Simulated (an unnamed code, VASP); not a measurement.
# Si in VASP and in the unnamed code

```xyz
5
Lattice="3.8195 0.0000 0.0000 0.0000 3.8195 0.0000 0.0000 0.0000 21.0645" Properties=species:S:1:pos:R:3 pbc="T T T"
Si    0.0000    1.9098    4.0000
Si    0.0000    0.0000    5.3504
Si    1.9098    0.0000    6.7466
Si    1.9098    1.9098    8.0645
Si    3.3421    3.3421   11.3345
```

Alike in both runs: task single point; functional LDA; k mesh 7 × 7 × 1; occupations gaussian, width 0.05 eV; collinear spin.

|  | VASP | unnamed code |
| --- | --- | --- |
| version | VASP 6.6.1 | unnamed code |
| potentials or method | VASP PAW LDA potentials, release 64 (Si), cutoff 520 eV | scalar-relativistic, plane waves, PAW |
| valence electrons in the cell | 20 | 20 |

The unnamed code gave:

- gap on the k mesh at the Fermi level (eV): none
- rms of the force components (eV/Å): 0.261
- net moment per atom (μB): 0.02
- size of the moment on the site where the two differ most (μB): 0.08

Question: Estimate VASP's values.

Answer: gap on the k mesh at the Fermi level (eV): none; rms of the force components (eV/Å): 0.261; net moment per atom (μB): 0.01; size of the moment on the site where the two differ most (μB): 0.02.

LDA's correlation is that of Perdew and Zunger in VASP and of Perdew and Wang (1992) in the unnamed code. Site moments also hang on the region over which each program counts them. Atom by atom the forces differ by 0.001 eV/Å (rms over components). A gap of «none» marks a metal or a gap that the smearing closes. The unnamed code's warnings: seeded moment not kept.

Run times:

|  | VASP | unnamed code |
| --- | --- | --- |
| wall time | not given | 55 s |
| run on | 1 core | 1 thread |
| processor | Intel Xeon Platinum 8375C (Ice Lake) | Arm Neoverse V1 |
| launch command | `mpirun -np 1 vasp_std > vasp.out` | `dft run input.yaml --threads 1 --pin off --max-ram 3072MiB --backend cpu --events-out ev --progress --plain --runs-dir out` |

Each time is that of a single run on a shared host, so it is rough. A time includes anything else that the run computed. The unnamed code was a development build. These times show the scale of the cost.
